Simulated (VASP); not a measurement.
Wanted: the native input for a VASP 6.6.1 run.

```yaml
Task: single point
Functional: PBEsol
Potentials_or_basis: VASP PAW PBE potentials, release 64 (Al)
Cutoff: 500 eV
k_mesh: 20 × 20 × 20
Occupations: gaussian, width 0.15 eV
Spin: no spin polarisation
Dipole_correction: no
Further_INCAR_settings: ALGO = Normal; EDIFF = 1e-06; NBANDS = 8
```

The structure of Al lies in POSCAR:

```
Al
1.0
    0.0000000000      1.9733805000      2.0745795000
    1.9733805000      0.0000000000      2.0745795000
    1.9733805000      1.9733805000      0.0000000000
Al
1
Direct
    0.0000000000      0.0000000000      0.0000000000
```

This cell differs from its parent crystal: strain -0.025 along x and y, +0.025 along z.

These files were run (other wordings do the same):

INCAR

```
PREC = Accurate
ENCUT = 500
EDIFF = 1E-6
ISMEAR = 0
SIGMA = 0.15
LREAL = F
LASPH = T
NELM = 120
ALGO = Normal
ISIF = 2
LWAVE = F
LCHARG = T
GGA = PS
LELF = T
LVHAR = T
NBANDS = 8
GGA_COMPAT = F
```

KPOINTS

```
Automatic mesh
0
Gamma
  20 20 20
```

Potentials or basis: VASP PAW PBE potentials, release 64 (Al).

Command:

```console
$ cat potpaw_PBE.64/Al/POTCAR > POTCAR
$ mpirun -np 1 vasp_std > vasp.out
```

Results of the run:

The pressure is 0.3 GPa. The band gap on the k mesh is zero (an odd number of electrons rules out a gap without spin polarisation).

Caveat: the cell differs from its parent crystal (strain -0.025 along x and y, +0.025 along z); the PAW data sets were made with another functional, which shifts forces and pressure a little.

It took 30 s on 1 thread of Intel Xeon 8481C (shared host), peak memory 0.18 GiB.
